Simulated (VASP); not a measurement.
# Sn2GeO3 (Pmn2_1) in VASP: single point with PBE

Aim: the single point of Sn2GeO3 with PBE.

All numbers are computed with VASP 6.6.1; they aren't measurements. Logs are shortened: lines on timing, memory, paths and dates and some standing lists are left out, and cuts for length are marked.

### 1 The cell of the first run

Symmetry: Pmn2_1, No. 31, orthorhombic system. The conventional cell has a = 3.516 Å, b = 14.872 Å, c = 4.165 Å, α = 90.00°, β = 90.00°, γ = 90.00°. Within 2.9 Å of Sn (site symmetry m) lie 4 O at 2.20 to 2.31 Å. Within 2.9 Å of Sn (site symmetry m) lie 4 O at 2.20 to 2.32 Å. Ge (site symmetry m) has 3 O at 1.90 to 2.07 Å within 2.5 Å. O (site symmetry m) has 4 Sn at 2.20 to 2.31 Å and 4 O at 2.74 to 2.75 Å within 2.9 Å. Within 2.9 Å of O (site symmetry m) lie 4 Sn at 2.20 to 2.32 Å and 4 O at 2.74 to 2.75 Å. Within 2.5 Å of O (site symmetry m) lie 3 Ge at 1.90 to 2.07 Å.

### 2 Single point, PBE

INCAR reads:

```
SYSTEM = Sn2GeO3
PREC = Accurate ; ENCUT = 520
EDIFF = 1E-6 ; ISMEAR = 0
SIGMA = 0.1 ; LREAL = .False.
LASPH = .True. ; NELM = 60
ALGO = Normal ; ISIF = 2
LWAVE = .False. ; LCHARG = .True.
GGA = PE ; LELF = .True.
LVHAR = .True. ; NBANDS = 72
```

KPOINTS reads:

```
regular mesh
0
Gamma
  6 2 4
  0 0 0
```

POSCAR reads:

```
Sn2GeO3
1.0
    3.5155373319      0.0000000000      0.0000000000
    0.0000000000     14.8716408120      0.0000000000
    0.0000000000      0.0000000000      4.1651156413
Sn Ge O
4 2 6
Direct
    0.5000000000      0.4024871622      0.0071279887
    0.5000000000      0.7539931773      0.0078723538
    0.0000000000      0.5975128378      0.5071279887
    0.0000000000      0.2460068227      0.5078723538
    0.5000000000      0.0675066209      0.9279917277
    0.0000000000      0.9324933791      0.4279917277
    0.5000000000      0.3350957256      0.5073636180
    0.5000000000      0.6863953022      0.5070104839
    0.5000000000      0.9992536313      0.5420830562
    0.0000000000      0.3136046978      0.0070104839
    0.0000000000      0.6649042744      0.0073636180
    0.0000000000      0.0007463687      0.0420830562
```

Potentials or basis: VASP PAW PBE potentials, release 64 (Sn_d, Ge_d, O).

Launch:

```bash
cat potpaw_PBE.64/Sn_d/POTCAR potpaw_PBE.64/Ge_d/POTCAR potpaw_PBE.64/O/POTCAR > POTCAR
mpirun -np 1 vasp_std > vasp.out
```

OUTCAR:

```text
SYSTEM = Sn2GeO3
   PREC = Accurate
   ENCUT = 520
   EDIFF = 1E-6
   ISMEAR = 0
   LREAL = .False.
   LASPH = .True.
   NELM = 60
   ISIF = 2
   GGA = PE

 ion  position               nearest neighbor table
   1  0.500  0.402  0.007-  10 2.20  10 2.20   7 2.31   7 2.31   4 3.58   4 3.58   4 3.59   4 3.59

   2  0.500  0.754  0.008-  11 2.20  11 2.20   8 2.31   8 2.32   3 3.58   3 3.58   3 3.59   3 3.59

   3  0.000  0.598  0.507-   8 2.20   8 2.20  11 2.31  11 2.31   2 3.58   2 3.58   2 3.59   2 3.59

   4  0.000  0.246  0.508-   7 2.20   7 2.20  10 2.31  10 2.32   1 3.58   1 3.58   1 3.59   1 3.59

   5  0.500  0.068  0.928-   9 1.90  12 2.07  12 2.07
   6  0.000  0.932  0.428-  12 1.90   9 2.07   9 2.07
   7  0.500  0.335  0.507-   4 2.20   4 2.20   1 2.31   1 2.31
   8  0.500  0.686  0.507-   3 2.20   3 2.20   2 2.31   2 2.32
   9  0.500  0.999  0.542-   5 1.90   6 2.07   6 2.07
  10  0.000  0.314  0.007-   1 2.20   1 2.20   4 2.31   4 2.32
  11  0.000  0.665  0.007-   2 2.20   2 2.20   3 2.31   3 2.31
  12  0.000  0.001  0.042-   6 1.90   5 2.07   5 2.07

  LATTYP: Found a simple orthorhombic cell.
 ALAT       =     3.5155373319
 B/A-ratio  =     1.1847735490
 C/A-ratio  =     4.2302610975

  Lattice vectors:

 A1 = (  -3.5155373319,   0.0000000000,   0.0000000000)
 A2 = (   0.0000000000,   0.0000000000,   4.1651156413)
 A3 = (   0.0000000000,  14.8716408120,   0.0000000000)

Analysis of symmetry for initial positions (statically):
=====================================================================
 Subroutine PRICEL returns:
 Original cell was already a primitive cell.

 Routine SETGRP: Setting up the symmetry group for a
 simple orthorhombic supercell.

 Subroutine GETGRP returns: Found  4 space group operations
 (whereof  2 operations were pure point group operations)
 out of a pool of  8 trial point group operations.

The static configuration has the point symmetry C_1h.
 The point group associated with its full space group is C_2v.

Analysis of symmetry for dynamics (positions and initial velocities):
=====================================================================
 Subroutine PRICEL returns:
 Original cell was already a primitive cell.

 Routine SETGRP: Setting up the symmetry group for a
 simple orthorhombic supercell.

 Subroutine GETGRP returns: Found  4 space group operations
 (whereof  2 operations were pure point group operations)
 out of a pool of  8 trial point group operations.

The dynamic configuration has the point symmetry C_1h.
 The point group associated with its full space group is C_2v.

 Subroutine INISYM returns: Found  4 space group operations
 (whereof  2 operations are pure point group operations),
 and found     1 'primitive' translations

----------------------------------------------------------------------------------------

                                     Primitive cell

  volume of cell :     217.7598

  direct lattice vectors                    reciprocal lattice vectors
     3.515537332  0.000000000  0.000000000     0.284451538  0.000000000  0.000000000
     0.000000000 14.871640812  0.000000000     0.000000000  0.067242076  0.000000000
     0.000000000  0.000000000  4.165115641     0.000000000  0.000000000  0.240089372

  length of vectors
     3.515537332 14.871640812  4.165115641     0.284451538  0.067242076  0.240089372

  position of ions in fractional coordinates (direct lattice)
     0.500000000  0.402487162  0.007127989
     0.500000000  0.753993177  0.007872354
     0.000000000  0.597512838  0.507127989
     0.000000000  0.246006823  0.507872354
     0.500000000  0.067506621  0.927991728
     0.000000000  0.932493379  0.427991728
     0.500000000  0.335095726  0.507363618
     0.500000000  0.686395302  0.507010484
     0.500000000  0.999253631  0.542083056
     0.000000000  0.313604698  0.007010484
     0.000000000  0.664904274  0.007363618
     0.000000000  0.000746369  0.042083056

  ion indices of the primitive-cell ions
   primitive index   ion index
                 1           1
                 2           2
                 3           3
                 4           4
                 5           5
                 6           6
                 7           7
                 8           8
                 9           9
                10          10
                11          11
                12          12

----------------------------------------------------------------------------------------

 KPOINTS: regular mesh

Automatic generation of k-mesh.
 Grid dimensions read from file:
 generate k-points for:    6    2    4

 Generating k-lattice:

  Cartesian coordinates                     Fractional coordinates (reciprocal lattice)
     0.047408590  0.000000000  0.000000000     0.166666667  0.000000000  0.000000000
     0.000000000  0.033621038  0.000000000     0.000000000  0.500000000  0.000000000
     0.000000000  0.000000000  0.060022343     0.000000000  0.000000000  0.250000000

  Length of vectors
     0.047408590  0.033621038  0.060022343

  Shift w.r.t. Gamma in fractional coordinates (k-lattice)
     0.000000000  0.000000000  0.000000000

 Subroutine IBZKPT returns following result:
 ===========================================

 Found     24 irreducible k-points:

 Following reciprocal coordinates:
            Coordinates               Weight
  0.000000  0.000000  0.000000      1.000000
  0.166667  0.000000  0.000000      2.000000
  0.333333  0.000000  0.000000      2.000000
  0.500000  0.000000  0.000000      1.000000
  0.000000  0.500000  0.000000      1.000000
  0.166667  0.500000  0.000000      2.000000
[... 16 lines left out ...]
  0.333333  0.500000  0.500000      2.000000
  0.500000  0.500000  0.500000      1.000000
   k-points           NKPTS =     24   k-points in BZ     NKDIM =     24   number of bands    NBANDS=     72
   number of dos      NEDOS =    301   number of ions     NIONS =     12
   total plane-waves  NPLWV = 100352
   dimension x,y,z NGX =    28 NGY =  112 NGZ =   32
   dimension x,y,z NGXF=    56 NGYF=  224 NGZF=   64
   ions per type =               4   2   6
   NGX,Y,Z   is equivalent  to a cutoff of  13.24, 12.52, 12.77 a.u.
   NGXF,Y,Z  is equivalent  to a cutoff of  26.48, 25.04, 25.54 a.u.
 SYSTEM =  Sn2GeO3
   PREC   = accura    normal or accurate (medium, high low for compatibility)
   ISTART =      0    job   : 0-new  1-cont  2-samecut
   ICHARG =      2    charge: 1-file 2-atom 10-const
   ISPIN  =      1    spin polarized calculation?
   LNONCOLLINEAR =      F non collinear calculations
   LSORBIT =      F    spin-orbit coupling
   LASPH  =      T    aspherical Exc in radial PAW
   ENCUT  =  520.0 eV  38.22 Ry    6.18 a.u.   6.54 27.65  7.74*2*pi/ulx,y,z
   NELM   =     60;   NELMIN=  2; NELMDL= -5     # of ELM steps
   EDIFF  = 0.1E-05   stopping-criterion for ELM
   LREAL  =      F    real-space projection
   EDIFFG = 0.1E-04   stopping-criterion for IOM
   NSW    =      0    number of steps for IOM
   IBRION =     -1    ionic relax: 0-MD 1-quasi-New 2-CG
   NFREE  =      0    steps in history (QN), initial steepest desc. (CG)
   ISIF   =      2    stress and relaxation
   ISYM   =      2    0-nonsym 1-usesym 2-fastsym
   POTIM  = 0.5000    time-step for ionic-motion
   TEBEG  =    0.0;   TEEND  =   0.0 temperature during run
   PSTRESS=    0.0 pullay stress
   NELECT =     120.0000    total number of electrons
   NUPDOWN=      -1.0000    fix difference up-down
   EMIN   =  10.00;   EMAX   =-10.00  energy-range for DOS
   EFERMI =   0.00;   METHOD = LEGACY
   ISMEAR =     0;   SIGMA  =   0.10  broadening in eV -4-tet -1-fermi 0-gaus
   EFERMI_NEDOS =   21; number of points for ismear=-14 and -15
   IALGO  =     38    algorithm
   IMIX   =      4    mixing-type and parameters
     AMIX     =   0.40;   BMIX     =  1.00
     AMIX_MAG =   1.60;   BMIX_MAG =  1.00
  volume/ion in A,a.u.               =      18.15       122.46
  Fermi-wavevector in a.u.,A,eV,Ry     =   1.342176  2.536344 24.510018  1.801435
  Thomas-Fermi vector in A             =   2.470350
   LORBIT       =      0    0 simple, 1 ext, 2 COOP (PROOUT), +10 PAW based schemes
   GGA     = PE    functional components
   LHFCALC =     F    Hartree Fock is set to
   AEXX    =    0.0000 exact exchange contribution
   IVDW    =     0    specifies the selected vdW correction
   LEPSILON=     F    determine dielectric tensor
   LRPA    =     F    only Hartree local field effects (RPA)
 non-spin polarized calculation
 Gauss-broadening in eV      SIGMA  =   0.10
  energy-cutoff  :      520.00
  volume of cell :      217.76
 maximum number of plane-waves:      5912
 NGX is ok and might be reduce to    28

 number of electron     119.9999976 magnetization

 Free energy of the ion-electron system (eV)
  ---------------------------------------------------
  ext. energy  EPLUGINS =         0.00000000
  ---------------------------------------------------
  free energy    TOTEN  =       -68.63663606 eV

  energy without entropy =      -68.63663606  energy(sigma->0) =      -68.63663606

 E-fermi :   5.6508     XC(G=0):  -9.8085

 val. band max:        5.1883043657   @ k =   0.1667   0.0000   0.0000
 cond. band min:       6.1720619776   @ k =   0.5000   0.0000   0.5000
 fundamental gap:      0.9837576119
 Fermi energy:         5.6508499557

 k-point     1 :       0.0000    0.0000    0.0000
  band No.  band energies     occupation
      1     -19.4775      2.00000
      2     -19.3882      2.00000
      3     -19.3871      2.00000
      4     -19.3778      2.00000
      5     -19.3735      2.00000
      6     -19.3303      2.00000
[... 64 lines left out ...]
     71      10.3172      0.00000
     72      10.4971      0.00000
[... 1723 lines left out ...]
     71      10.4646      0.00000
     72      10.4646      0.00000

------------------------ aborting loop because EDIFF is reached ----------------------------------------

  FORCE on cell =-STRESS in cart. coord.  units (eV):
  Direction    XX          YY          ZZ          XY          YZ          ZX
  --------------------------------------------------------------------------------------
  -------------------------------------------------------------------------------------
  Total        0.1834204      0.3004201      0.3970583      0.0000000      0.0000000      0.0000000
  in kB        1.3495239      2.2103540      2.9213744      0.0000000      0.0000000      0.0000000
  external PRESSURE =       2.1604174 kB  Pullay stress =       0.0000000 kB

 VOLUME and BASIS-vectors are now :
 -----------------------------------------------------------------------------
  energy-cutoff  :      520.00
  volume of cell :      217.76
      direct lattice vectors                 reciprocal lattice vectors
     3.515537332  0.000000000  0.000000000     0.284451538  0.000000000  0.000000000
     0.000000000 14.871640812  0.000000000     0.000000000  0.067242076  0.000000000
     0.000000000  0.000000000  4.165115641     0.000000000  0.000000000  0.240089372

 POSITION                                       TOTAL-FORCE (eV/Angst)
 -----------------------------------------------------------------------------------
      1.75777      5.98564      0.02969         0.000000      0.082821      0.001856
      1.75777     11.21312      0.03279         0.000000      0.061031      0.004775
      0.00000      8.88600      2.11225         0.000000     -0.082821      0.001856
      0.00000      3.65853      2.11535         0.000000     -0.061031      0.004775
      1.75777      1.00393      3.86519         0.000000      0.082422      0.015571
      0.00000     13.86771      1.78264         0.000000     -0.082422      0.015571
      1.75777      4.98342      2.11323         0.000000      0.012639     -0.002535
      1.75777     10.20782      2.11176         0.000000      0.023404     -0.002147
      1.75777     14.86054      2.25784         0.000000     -0.002079     -0.017519
      0.00000      4.66382      0.02920         0.000000     -0.023404     -0.002147
      0.00000      9.88822      0.03067         0.000000     -0.012639     -0.002535
      0.00000      0.01110      0.17528         0.000000      0.002079     -0.017519
 -----------------------------------------------------------------------------------
    total drift:                                0.000000      0.000000     -0.000943

  FREE ENERGIE OF THE ION-ELECTRON SYSTEM (eV)
  ---------------------------------------------------
  free  energy   TOTEN  =       -68.6366360575 eV

  energy  without entropy=      -68.6366360575  energy(sigma->0) =      -68.63663606
```

Run time: 9.9 min. Hardware: 1 thread of Intel Xeon 8481C, shared host; peak memory 0.48 GiB.

Results:

```
Free energy            : -68.6366 eV
Pressure               : 0.2 GPa
Largest force          : 0.084 eV/Å
Band gap on the k mesh : 0.98 eV (least direct gap 1.68 eV)
```

Forces in eV/Å, atoms in the order of the input:
```
Sn   0.000  0.083  0.002
Sn   0.000  0.061  0.005
Sn   0.000 -0.083  0.002
Sn   0.000 -0.061  0.005
Ge   0.000  0.082  0.016
Ge   0.000 -0.082  0.016
O    0.000  0.013 -0.003
O    0.000  0.023 -0.002
O    0.000 -0.002 -0.018
O    0.000 -0.023 -0.002
O    0.000 -0.013 -0.003
O    0.000  0.002 -0.018
```

Caveat: spin-orbit coupling is left out, which moves the levels of the heavy elements.
